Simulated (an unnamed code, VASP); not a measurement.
**Ta2Si in VASP and in the unnamed code**

```xyz
6
Lattice="-3.0463 3.0463 2.5047 3.0463 -3.0463 2.5047 3.0463 3.0463 -2.5047" Properties=species:S:1:pos:R:3 pbc="T T T"
Ta    2.0535    0.9928    2.5047
Ta   -0.9928    2.0535    2.5047
Ta    0.9928    2.0535    0.0000
Ta    4.0391    0.9928    0.0000
Si    0.0000    0.0000    1.2524
Si    0.0000    0.0000    3.7571
```

Alike in both runs: functional LDA; k mesh 10 × 10 × 10; occupations gaussian, width 0.1 eV; no spin polarisation.

The unnamed code relaxed the structure, and its values are those at the end. VASP's run is a single point on that final structure, the one shown.

```csv
,VASP,unnamed code
version,VASP 6.6.1,unnamed code
potentials or method,"VASP PAW LDA potentials, release 64 (Ta_pv, Si), cutoff 520 eV","scalar-relativistic, plane waves, PAW"
valence electrons in the cell,52,60
```

|  | VASP | unnamed code | unnamed code less VASP |
| --- | --- | --- | --- |
| gap on the k mesh at the Fermi level (eV) | none | none | - |
| pressure (GPa) | 0.9 | 0.0 | -0.89 |

LDA's correlation is that of Perdew and Zunger in VASP and of Perdew and Wang (1992) in the unnamed code. A gap of «none» marks a metal or a gap that the smearing closes. VASP's potentials hold 52 valence electrons a cell and the unnamed code's 60, so a difference there can come from the potentials and not from the codes.

Spin-orbit coupling is off throughout.

Time and hardware:

- unnamed code: 5.1 min of wall time on 1 thread of an Arm Neoverse N1, started by `dft run input.yaml --threads 1 --pin off --max-ram 2560MiB --backend cpu --events-out ev --progress --plain --runs-dir out`.

Each time is that of a single run on a shared host, so it is rough. The unnamed code's time covers its whole relaxation, of 8 steps. The unnamed code was a development build. These times show the scale of the cost.
